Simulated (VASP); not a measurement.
A run of VASP 6.6.1 is set up as follows.

The input INCAR:

```
SYSTEM = Si
ALGO     = Normal         ! electronic algorithm
DIPOL    = 0.5 0.5 0.340
EDIFF    = 1E-6           ! SCF threshold, eV
ENCUT    = 400            ! plane-wave cutoff, eV
GGA      = PE             ! functional
GGA_COMPAT= .False.      
IDIPOL   = 3            
ISIF     = 2              ! what is computed and relaxed
ISMEAR   = 0              ! smearing method
IVDW     = 12             ! dispersion correction
LASPH    = .True.         ! aspherical terms in the spheres
LCHARG   = .False.        ! write CHGCAR
LDIPOL   = .True.       
LREAL    = .False.        ! projectors in reciprocal space
LWAVE    = .False.        ! write WAVECAR
NBANDS   = 16             ! bands
NELM     = 120            ! most SCF steps
NELMDL   = -8           
PREC     = Accurate       ! precision mode
SIGMA    = 0.1            ! smearing width, eV
```

The input KPOINTS:

```
k-points
0
Gamma
  9 9 1
  0 0 0
```

File POSCAR:

```
Si
1.0
    3.8475254766      0.0000000000      0.0000000000
   -1.9237627383      3.3320548045      0.0000000000
    0.0000000000      0.0000000000     18.4415958146
Si
4
Direct
    0.3333333333      0.6666666667      0.2887135266
    0.6666666667      0.3333333334      0.2440135900
    0.0000000000      1.5000000000      0.4360304120
    0.3333333333      1.1666666667      0.3913327400
```

Potentials or basis: VASP PAW PBE potentials, release 64 (Si).

Launch:

```bash
$ cat potpaw_PBE.64/Si/POTCAR > POTCAR
$ mpirun -np 1 vasp_std > vasp.out
```

What does it give for the dispersion energy per atom?

-0.258 eV.

Predict the band gap on the k mesh.

zero (bands 8 and 9 overlap by 0.51 eV).

What does it give for the largest force?

0.388 eV/Å.

Forces on the atoms (eV/Å):
```
Si  -0.336 -0.194 -0.001
Si  -0.141 -0.081  0.008
Si   0.141  0.081 -0.008
Si   0.336  0.194  0.001
```

Caveat: the cell differs from its parent crystal (layers slid over each other, then relaxed in part).

Cost: the PBE+D3(BJ) single point behind this (4 atoms in its input) took 3.4 min of wall time on one MPI rank of Intel Xeon 8481C. The host was shared with other jobs.
